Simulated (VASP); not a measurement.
As2Se:

```
As Se
1.0
     3.65014    0.00000    0.00000
     0.00000    3.65014    0.00000
     0.00000    0.00000    5.17236
As Se
2 1
Direct
  0.50000 0.00000 0.89086
  0.00000 0.50000 0.10914
  0.00000 0.00000 0.50000
```

The cell was generated, and may not be a known phase.

- Program: VASP 6.6.1
- Task: relaxation of cell and atoms
- Functional: PBE
- Potentials or basis: VASP PAW PBE potentials, release 64 (As, Se)
- Cutoff: 600 eV
- k mesh: 12 × 12 × 10
- Occupations: gaussian, width 0.1 eV
- Spin: no spin polarisation

At the start: pressure 0.0 GPa; volume 22.97 Å³/atom.

How do energy, volume and symmetry change on relaxing?

Over 9 steps the energy falls by 4.4 meV/atom and the volume is 23.11 Å³/atom (+0.6 %); space group P-4m2 (No. 115, to 0.1 Å) before and after.

The path:
```
step  energy change (eV)  largest force (eV/Å)  pressure (GPa)  volume (Å³)
   1              0.0000                0.0786            0.05        68.91
   2             -0.0022                0.0855            0.05        68.98
   3             -0.0077                0.0999            0.06        69.17
   4             -0.0099                0.1317            0.05        69.49
   5             -0.0103                0.1216            0.06        69.42
   6             -0.0123                0.0563           -0.20        69.63
   7             -0.0126                0.0178           -0.36        69.77
   8             -0.0129                0.0116            0.25        69.05
   9             -0.0132                0.0000            0.01        69.34
```

Final structure:
```cif
data_structure
_symmetry_space_group_name_H-M 'P 1'
_symmetry_Int_Tables_number 1
_cell_length_a 3.7333
_cell_length_b 3.7333
_cell_length_c 4.9748
_cell_angle_alpha 90.000
_cell_angle_beta 90.000
_cell_angle_gamma 90.000
_cell_volume 69.34
loop_
_atom_site_label
_atom_site_type_symbol
_atom_site_fract_x
_atom_site_fract_y
_atom_site_fract_z
_atom_site_occupancy
As1 As 0.50000 0.00000 0.90283 1
As2 As 0.00000 0.50000 0.09717 1
Se1 Se 0.00000 0.00000 0.50000 1
```

Timing: the PBE cell relaxation behind this (3 atoms in its input) took 7.6 min of wall time on one MPI rank of AMD EPYC 7R13 (Zen 3). The command was `mpirun -np 1 vasp_std > vasp.out`. The host was shared, so the time is rough.
